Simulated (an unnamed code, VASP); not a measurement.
Two plane-wave programs on Na

Contents of POSCAR:

```
Na
1.0
    6.7067694446      0.0000000000      0.0000000000
    0.0000000000      6.7067694446      0.0000000000
    0.0000000000      0.0000000000      6.7067694446
Na
8
Direct
    0.0000000000      0.0000000000      0.0000000000
    0.5000000000      0.5000000000      0.5000000000
    0.2500000000      0.0000000000      0.5000000000
    0.7500000000      0.0000000000      0.5000000000
    0.5000000000      0.2500000000      0.0000000000
    0.5000000000      0.7500000000      0.0000000000
    0.0000000000      0.5000000000      0.2500000000
    0.0000000000      0.5000000000      0.7500000000
```

File INCAR.step1:

```
PREC = Accurate ; ENCUT = 600
ISMEAR = -1 ; SIGMA = 0.1
LREAL = F ; LASPH = T
NELM = 80 ; GGA = PE
ALGO = Normal ; EDIFF = 1E-4
LWAVE = T ; LCHARG = F
```

File INCAR.step2:

```
PREC = Accurate ; ENCUT = 600
EDIFF = 1E-6 ; ISMEAR = -1
SIGMA = 0.1 ; LREAL = F
LASPH = T ; NELM = 80
ALGO = Normal ; ISIF = 3
LWAVE = F ; LCHARG = F
METAGGA = R2SCAN ; LMIXTAU = T
IBRION = 2 ; NSW = 80
EDIFFG = -0.01 ; ISTART = 1
```

KPOINTS

```
regular mesh
0
Gamma
  4 4 4
```

Input for the unnamed code:

```yaml
crystal:
  lattice:
    - [6.7067694446, 0.0, 0.0]
    - [0.0, 6.7067694446, 0.0]
    - [0.0, 0.0, 6.7067694446]
  atoms:
    - { symbol: Na, position: [0.0, 0.0, 0.0] }
    - { symbol: Na, position: [0.5, 0.5, 0.5] }
    - { symbol: Na, position: [0.25, 0.0, 0.5] }
    - { symbol: Na, position: [0.75, 0.0, 0.5] }
    - { symbol: Na, position: [0.5, 0.25, 0.0] }
    - { symbol: Na, position: [0.5, 0.75, 0.0] }
    - { symbol: Na, position: [0.0, 0.5, 0.25] }
    - { symbol: Na, position: [0.0, 0.5, 0.75] }
hamiltonian:
  xc: r2scan
  pseudopotentials:
    kind: paw
    paw:
      Na: "pseudopotentials/Na.paw"
basis:
  ecutwfc: 500
  fft_grid_basis: typed
kpoints:
  mp_grid: { grid: [4, 4, 4], shift: [0, 0, 0] }
magnetization:
  spin_polarized: false
scf:
  occupations: { method: fermi_dirac, width: 0.1 }
relax:
  max_steps: 60
  f_tol: 0.01
  cell: {}
```

Alike in both runs: task relaxation of cell and atoms; functional r2SCAN; k mesh 4 × 4 × 4; occupations fermi-dirac, width 0.1 eV; no spin polarisation.

```csv
,VASP,unnamed code
version,VASP 6.6.1,unnamed code
potentials or method,"VASP PAW PBE potentials, release 64 (Na_pv)","plane waves (500 eV) with PAW, scalar-relativistic"
plane-wave cutoff (eV),600,500
valence electrons in the cell,56,72
```

|  | VASP | unnamed code | unnamed code less VASP |
| --- | --- | --- | --- |
| relaxed volume (Å³/atom) | 37.16 | 37.71 | +0.551 |
| relaxed length of the cell vector where the two differ most in proportion (Å) | 6.674 | 6.707 | +0.0328 |

VASP's potentials were made for PBE, not for r2SCAN. VASP's potentials hold 56 valence electrons a cell and the unnamed code's 72, so a difference there can come from the potentials and not from the codes.
